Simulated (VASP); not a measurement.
# Co (Fm-3m) in VASP: a series of runs, part 2 of 2

VASP 6.6.1. The steps go on from the part before.

## Step 4: Single point, BLYP (11.67 Å³/atom)

This run uses another cell than the first one, of 11.67 Å³/atom.

The input, INCAR:

```
SYSTEM = Co
AGGAC    = 1.0          
AGGAX    = 1.0          
ALDAC    = 0.0          
ALDAX    = 1.0          
ALGO     = Normal         ! electronic algorithm
EDIFF    = 1E-6           ! SCF threshold, eV
ENCUT    = 600            ! plane-wave cutoff, eV
GGA      = B5             ! functional
GGA_COMPAT= .False.      
ISIF     = 2              ! what is computed and relaxed
ISMEAR   = -1             ! smearing method
LASPH    = .True.         ! aspherical terms in the spheres
LCHARG   = .False.        ! write CHGCAR
LREAL    = .False.        ! projectors in reciprocal space
LWAVE    = .False.        ! write WAVECAR
NBANDS   = 10             ! bands
NELM     = 120            ! most SCF steps
PREC     = Accurate       ! precision mode
SIGMA    = 0.1            ! smearing width, eV
```

The input, KPOINTS:

```
k-points
0
Gamma
  17 17 17
  0 0 0
```

The input, POSCAR:

```
Co
1.0
    0.0000000000      1.8000589806      1.8000589806
    1.8000589806      0.0000000000      1.8000589806
    1.8000589806      1.8000589806      0.0000000000
Co
1
Direct
    0.0000000000      0.0000000000      0.0000000000
```

Potentials or basis: VASP PAW PBE potentials, release 64 (Co).

Run with:

```console
cat potpaw_PBE.64/Co/POTCAR > POTCAR
mpirun -np 1 vasp_std > vasp.out
```

OUTCAR:

```text
SYSTEM = Co
   EDIFF = 1E-6
   ENCUT = 600
   GGA = B5
   ISIF = 2
   ISMEAR = -1
   LASPH = .True.
   LREAL = .False.
   NELM = 120
   PREC = Accurate

 ion  position               nearest neighbor table
   1  0.000  0.000  0.000-

  LATTYP: Found a face centered cubic cell.
 ALAT       =     3.6001179612

  Lattice vectors:

 A1 = (   0.0000000000,   1.8000589806,   1.8000589806)
 A2 = (   1.8000589806,   0.0000000000,   1.8000589806)
 A3 = (   1.8000589806,   1.8000589806,   0.0000000000)

Analysis of symmetry for initial positions (statically):
=====================================================================
 Subroutine PRICEL returns:
 Original cell was already a primitive cell.

 Routine SETGRP: Setting up the symmetry group for a
 face centered cubic supercell.

 Subroutine GETGRP returns: Found 48 space group operations
 (whereof 48 operations were pure point group operations)
 out of a pool of 48 trial point group operations.

The static configuration has the point symmetry O_h .

Analysis of symmetry for dynamics (positions and initial velocities):
=====================================================================
 Subroutine PRICEL returns:
 Original cell was already a primitive cell.

 Routine SETGRP: Setting up the symmetry group for a
 face centered cubic supercell.

 Subroutine GETGRP returns: Found 48 space group operations
 (whereof 48 operations were pure point group operations)
 out of a pool of 48 trial point group operations.

The dynamic configuration has the point symmetry O_h .

 Subroutine INISYM returns: Found 48 space group operations
 (whereof 48 operations are pure point group operations),
 and found     1 'primitive' translations

----------------------------------------------------------------------------------------

                                     Primitive cell

  volume of cell :      11.6651

  direct lattice vectors                    reciprocal lattice vectors
     0.000000000  1.800058981  1.800058981    -0.277768676  0.277768676  0.277768676
     1.800058981  0.000000000  1.800058981     0.277768676 -0.277768676  0.277768676
     1.800058981  1.800058981  0.000000000     0.277768676  0.277768676 -0.277768676

  length of vectors
     2.545667823  2.545667823  2.545667823     0.481109460  0.481109460  0.481109460

  position of ions in fractional coordinates (direct lattice)
     0.000000000  0.000000000  0.000000000

  ion indices of the primitive-cell ions
   primitive index   ion index
                 1           1

----------------------------------------------------------------------------------------

 KPOINTS: k-points

Automatic generation of k-mesh.
 Grid dimensions read from file:
 generate k-points for:   17   17   17

 Generating k-lattice:

  Cartesian coordinates                     Fractional coordinates (reciprocal lattice)
    -0.016339334  0.016339334  0.016339334     0.058823529  0.000000000  0.000000000
     0.016339334 -0.016339334  0.016339334     0.000000000  0.058823529  0.000000000
     0.016339334  0.016339334 -0.016339334     0.000000000  0.000000000  0.058823529

  Length of vectors
     0.028300556  0.028300556  0.028300556

  Shift w.r.t. Gamma in fractional coordinates (k-lattice)
     0.000000000  0.000000000  0.000000000

 Subroutine IBZKPT returns following result:
 ===========================================

 Found    165 irreducible k-points:

 Following reciprocal coordinates:
            Coordinates               Weight
  0.000000  0.000000  0.000000      1.000000
  0.058824  0.000000  0.000000      8.000000
  0.117647  0.000000  0.000000      8.000000
  0.176471  0.000000  0.000000      8.000000
  0.235294  0.000000  0.000000      8.000000
  0.294118  0.000000  0.000000      8.000000
[... 16 lines left out ...]
 -0.176471  0.058824  0.000000     24.000000
 -0.117647  0.058824  0.000000     24.000000
 [... further k-points ...]
   k-points           NKPTS =    165   k-points in BZ     NKDIM =    165   number of bands    NBANDS=     10
   number of dos      NEDOS =    301   number of ions     NIONS =      1
   total plane-waves  NPLWV =   8000
   dimension x,y,z NGX =    20 NGY =   20 NGZ =   20
   dimension x,y,z NGXF=    40 NGYF=   40 NGZF=   40
   ions per type =               1
   NGX,Y,Z   is equivalent  to a cutoff of  13.06, 13.06, 13.06 a.u.
   NGXF,Y,Z  is equivalent  to a cutoff of  26.12, 26.12, 26.12 a.u.
 SYSTEM =  Co
   PREC   = accura    normal or accurate (medium, high low for compatibility)
   ISTART =      0    job   : 0-new  1-cont  2-samecut
   ICHARG =      2    charge: 1-file 2-atom 10-const
   ISPIN  =      1    spin polarized calculation?
   LNONCOLLINEAR =      F non collinear calculations
   LSORBIT =      F    spin-orbit coupling
   LASPH  =      T    aspherical Exc in radial PAW
   ENCUT  =  600.0 eV  44.10 Ry    6.64 a.u.   5.08  5.08  5.08*2*pi/ulx,y,z
   NELM   =    120;   NELMIN=  2; NELMDL= -5     # of ELM steps
   EDIFF  = 0.1E-05   stopping-criterion for ELM
   LREAL  =      F    real-space projection
   EDIFFG = 0.1E-04   stopping-criterion for IOM
   NSW    =      0    number of steps for IOM
   IBRION =     -1    ionic relax: 0-MD 1-quasi-New 2-CG
   NFREE  =      0    steps in history (QN), initial steepest desc. (CG)
   ISIF   =      2    stress and relaxation
   ISYM   =      2    0-nonsym 1-usesym 2-fastsym
   POTIM  = 0.5000    time-step for ionic-motion
   TEBEG  =    0.0;   TEEND  =   0.0 temperature during run
   PSTRESS=    0.0 pullay stress
   NELECT =       9.0000    total number of electrons
   NUPDOWN=      -1.0000    fix difference up-down
   EMIN   =  10.00;   EMAX   =-10.00  energy-range for DOS
   EFERMI =   0.00;   METHOD = LEGACY
   ISMEAR =    -1;   SIGMA  =   0.10  broadening in eV -4-tet -1-fermi 0-gaus
   EFERMI_NEDOS =   21; number of points for ismear=-14 and -15
   IALGO  =     38    algorithm
   IMIX   =      4    mixing-type and parameters
     AMIX     =   0.40;   BMIX     =  1.00
     AMIX_MAG =   1.60;   BMIX_MAG =  1.00
  volume/ion in A,a.u.               =      11.67        78.72
  Fermi-wavevector in a.u.,A,eV,Ry     =   1.501501  2.837425 30.674403  2.254505
  Thomas-Fermi vector in A             =   2.612863
   LORBIT       =      0    0 simple, 1 ext, 2 COOP (PROOUT), +10 PAW based schemes
   GGA     = B5    functional components
   LHFCALC =     F    Hartree Fock is set to
   AEXX    =    0.0000 exact exchange contribution
   IVDW    =     0    specifies the selected vdW correction
   LEPSILON=     F    determine dielectric tensor
   LRPA    =     F    only Hartree local field effects (RPA)
 non-spin polarized calculation
  energy-cutoff  :      600.00
  volume of cell :       11.67
 maximum number of plane-waves:       398
   NGX = 11   NGY = 11   NGZ = 11

 number of electron       9.0000005 magnetization

 Free energy of the ion-electron system (eV)
  ---------------------------------------------------
  ext. energy  EPLUGINS =         0.00000000
  ---------------------------------------------------
  free energy    TOTEN  =        -5.85698277 eV

  energy without entropy =       -5.76627779  energy(sigma->0) =       -5.81163028

 E-fermi :   9.5207     XC(G=0): -12.4072

 val. band max:        9.5195366080   @ k =  -0.3529   0.2941   0.0000
 cond. band min:       9.5208577462   @ k =   0.4118   0.2353   0.0588
 fundamental gap:      0.0013211382
 Fermi energy:         9.5206716623

 k-point     1 :       0.0000    0.0000    0.0000
  band No.  band energies     occupation
      1       1.3926      2.00000
      2       7.9283      2.00000
      3       7.9283      2.00000
      4       7.9283      2.00000
      5       9.0295      1.98539
      6       9.0295      1.98539
      7      32.3999      0.00000
      8      36.2198      0.00000
      9      36.2198      0.00000
     10      36.2198      0.00000
[... 287 lines left out ...]
 k-point    24 :      -0.1176    0.0588    0.0000
  band No.  band energies     occupation
      1       2.2024      2.00000
      2       7.7032      2.00000
      3       8.1009      2.00000
      4       8.1045      2.00000
      5       8.8800      1.99671
      6       9.0770      1.97661
      7      29.4550      0.00000
      8      31.8780      0.00000
      9      34.9559      0.00000
     10      36.8723      0.00000

 [... further k-points ...]

------------------------ aborting loop because EDIFF is reached ----------------------------------------

  FORCE on cell =-STRESS in cart. coord.  units (eV):
  Direction    XX          YY          ZZ          XY          YZ          ZX
  --------------------------------------------------------------------------------------
  -------------------------------------------------------------------------------------
  Total       -1.0157060     -1.0157060     -1.0157060      0.0000000     -0.0000000     -0.0000000
  in kB     -139.5045588   -139.5045588   -139.5045588      0.0000000     -0.0000000     -0.0000000
  external PRESSURE =    -139.5045588 kB  Pullay stress =       0.0000000 kB

 VOLUME and BASIS-vectors are now :
 -----------------------------------------------------------------------------
  energy-cutoff  :      600.00
  volume of cell :       11.67
      direct lattice vectors                 reciprocal lattice vectors
     0.000000000  1.800058981  1.800058981    -0.277768676  0.277768676  0.277768676
     1.800058981  0.000000000  1.800058981     0.277768676 -0.277768676  0.277768676
     1.800058981  1.800058981  0.000000000     0.277768676  0.277768676 -0.277768676

 POSITION                                       TOTAL-FORCE (eV/Angst)
 -----------------------------------------------------------------------------------
      0.00000      0.00000      0.00000         0.000000     -0.000000     -0.000000
 -----------------------------------------------------------------------------------
    total drift:                                0.000000      0.000000      0.000000

  FREE ENERGIE OF THE ION-ELECTRON SYSTEM (eV)
  ---------------------------------------------------
  free  energy   TOTEN  =        -5.8569827707 eV

  energy  without entropy=       -5.7662777942  energy(sigma->0) =       -5.81163028
```

It took 15 s on 1 thread of Intel Xeon Platinum 8488C (Sapphire Rapids), shared host; peak memory 0.14 GiB.

Results:

| Item | Value |
| --- | --- |
| Free energy | -5.8570 eV |
| Pressure | -14.0 GPa |
| Band gap on the k mesh | zero (an odd number of electrons rules out a gap without spin polarisation) |

Caveat: the cell stands under tension; the PAW data sets were made with another functional, which shifts forces and pressure a little; the run has no spin polarisation.

## Step 5: The runs side by side

```tsv
cell	gap on the mesh (eV)	pressure (GPa)
a = 2.448 Å, angles 60.0°, 1 atom	none	9.5
a = 2.481 Å, angles 60.0°, 1 atom	none	-0.2
a = 2.546 Å, angles 60.0°, 1 atom	none	-14.0
```

Alike in all rows: task single point; level BLYP; potentials or basis VASP PAW PBE potentials, release 64 (Co); no spin polarisation; k mesh 17 × 17 × 17; cutoff (eV) 600; smearing fermi-dirac 0.1 eV.

Caveats: the PAW data sets were made with another functional, which shifts forces and pressure a little; the run has no spin polarisation; the cell stands under pressure (at least some runs); the cell stands under tension (at least some runs).

Total energies depend on the potentials used, so only differences within one code and one set of settings carry meaning.
